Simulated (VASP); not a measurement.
**Ge: single point with PBE**

Ge, a slab with vacuum:

```xyz
2
Lattice="3.9924 0.0000 0.0000 -1.9962 3.4575 0.0000 0.0000 0.0000 21.6600" Properties=species:S:1:pos:R:3 pbc="T T T"
Ge    0.0000    0.0000   13.2716
Ge    1.9962    1.1525   14.0199
```

| Property | Result |
| --- | --- |
| Program | VASP 6.6.1 |
| Task | single point |
| Functional | PBE |
| Potentials or basis | VASP PAW PBE potentials, release 64 (Ge_d) |
| Cutoff | 410 eV |
| k mesh | 12 × 12 × 1 |
| Occupations | gaussian, width 0.04 eV |
| Spin | no spin polarisation |
| Dipole correction | yes |
| Further INCAR settings | ALGO = Normal; EDIFF = 1e-06; NBANDS = 21; NELMDL = -8 |

```
Largest force          : 0.215 eV/Å
Band gap on the k mesh : zero (filled and empty bands touch)
```

Forces in eV/Å, atoms in the order of the input:
```
Ge   0.000  0.000  0.215
Ge   0.000  0.000 -0.215
```

Levels at points of the mesh, in eV from the Fermi level:
| k point | band 12 | band 13 | band 14 | band 15 | band 16 | band 17 |
| --- | --- | --- | --- | --- | --- | --- |
| (0.00, 0.00, 0.00) | -3.60 | -0.20 | -0.20 | 0.98 | 2.18 | 4.09 |
| (0.50, 0.00, 0.00) | -7.27 | -1.79 | -1.18 | 0.67 | 1.90 | 5.40 |

It took 2.1 min on 1 thread of Intel Xeon 8481C, on a shared host, peak memory 0.34 GiB.
